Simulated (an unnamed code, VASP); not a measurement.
## CsCl in VASP and in the unnamed code

INCAR

```
  ALGO = Normal
  EDIFF = 1E-6
  ENCUT = 500
  GGA = PE
  GGA_COMPAT = F
  ISIF = 2
  ISMEAR = 0
  LASPH = T
  LCHARG = F
  LREAL = F
  LWAVE = F
  NBANDS = 15
  NELM = 120
  PREC = Accurate
  SIGMA = 0.02
```

KPOINTS

```
k-points
0
Gamma
  6 6 6
```

File POSCAR:

```
CsCl
1.0
    0.0000000000      3.5100000000      3.5100000000
    3.5100000000      0.0000000000      3.5100000000
    3.5100000000      3.5100000000      0.0000000000
Cs Cl
1 1
Direct
    0.0000000000      0.0000000000      0.0000000000
    0.4871794872      0.5128205128      0.5128205128
```

Input for the unnamed code:

```yaml
crystal:
  lattice:
    - [0.0, 3.51, 3.51]
    - [3.51, 0.0, 3.51]
    - [3.51, 3.51, 0.0]
  atoms:
    - { symbol: Cs, position: [0.0, 0.0, 0.0] }
    - { symbol: Cl, position: [0.4871794872, 0.5128205128, 0.5128205128] }
basis:
  ecutwfc: 420
kpoints:
  mp_grid: { grid: [6, 6, 6] }
hamiltonian:
  xc: pbe
scf:
  occupations: { method: gaussian, width: 0.02 }
output:
  forces: true
  stress: true
  eigenvalues: true
```

Change from the starting cell: one atom moved.

Alike in both runs: task single point; functional PBE; k mesh 6 × 6 × 6; occupations gaussian, width 0.02 eV; no spin polarisation.

```csv
,VASP,unnamed code
version,VASP 6.6.1,unnamed code
potentials or method,"VASP PAW PBE potentials, release 64 (Cs_sv, Cl), cutoff 500 eV","scalar-relativistic, plane waves, PAW"
valence electrons in the cell,16,16
```

The unnamed code gave:

* gap on the k mesh at the Fermi level (eV): 4.90
* least direct gap on the mesh (eV): 4.93
* pressure (GPa): 0.3
* traceless stress, the component that is largest in VASP (GPa): 0.07
* rms of the force components (eV/Å): 0.047

Problem. Estimate VASP's values.

Solution. gap on the k mesh at the Fermi level (eV): 4.90; least direct gap on the mesh (eV): 4.91; pressure (GPa): 0.4; traceless stress, the component that is largest in VASP (GPa): 0.08; rms of the force components (eV/Å): 0.048.

Atom by atom the forces differ by 0.001 eV/Å (rms over components).

Neither program's run includes spin-orbit coupling.

Run times:

|  | VASP | unnamed code |
| --- | --- | --- |
| wall time | not given | 1.6 s |
| run on | 1 core | 1 thread |
| processor | Intel Xeon 8259CL | not recorded |
| launch command | `mpirun -np 1 vasp_std > vasp.out` | `dft run input.yaml --threads 1 --pin off --max-ram 1331MiB --backend cpu --events-out ev --progress --plain --runs-dir out` |

Each run was timed once on a host shared with other jobs, which can slow it. A time includes anything else that the run computed. The unnamed code was a development build.
